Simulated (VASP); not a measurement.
A run of VASP 6.6.1 is set up as follows.

File INCAR:

```
PREC = Accurate
ENCUT = 520
EDIFF = 1E-7
ISMEAR = -1
SIGMA = 0.1
LREAL = False
LASPH = True
NELM = 80
ALGO = Normal
ISIF = 2
LWAVE = False
LCHARG = False
GGA = B5
ALDAX = 1.0
AGGAX = 1.0
AGGAC = 1.0
ALDAC = 0.0
NBANDS = 18
```

The input KPOINTS:

```
Automatic mesh
0
Gamma
  12 12 12
```

File POSCAR:

```
Y
1.0
    0.0000000000      3.8402687897      3.8402687897
    3.8402687897      0.0000000000      3.8402687897
    3.8402687897      3.8402687897      0.0000000000
Y
2
Direct
    0.1250000000      0.1250000000      0.1250000000
    0.8750000000      0.8750000000      0.8750000000
```

Potentials or basis: VASP PAW PBE potentials, release 64 (Y_sv).

The run is started by

```sh
$ cat potpaw_PBE.64/Y_sv/POTCAR > POTCAR
$ mpirun -np 1 vasp_std > vasp.out
```

(1) What does it give for the band gap on the k mesh?

(2) Estimate the pressure.

## Answers

(1) zero (bands 11 and 12 overlap by 0.90 eV).

(2) 0.0 GPa.

Caveat: the PAW data sets were made with another functional, which shifts forces and pressure a little.

The BLYP single point behind this (2 atoms in its input) took 75 s of wall time on one MPI rank of Intel Xeon 6975P-C (Granite Rapids). The host was shared with other jobs.
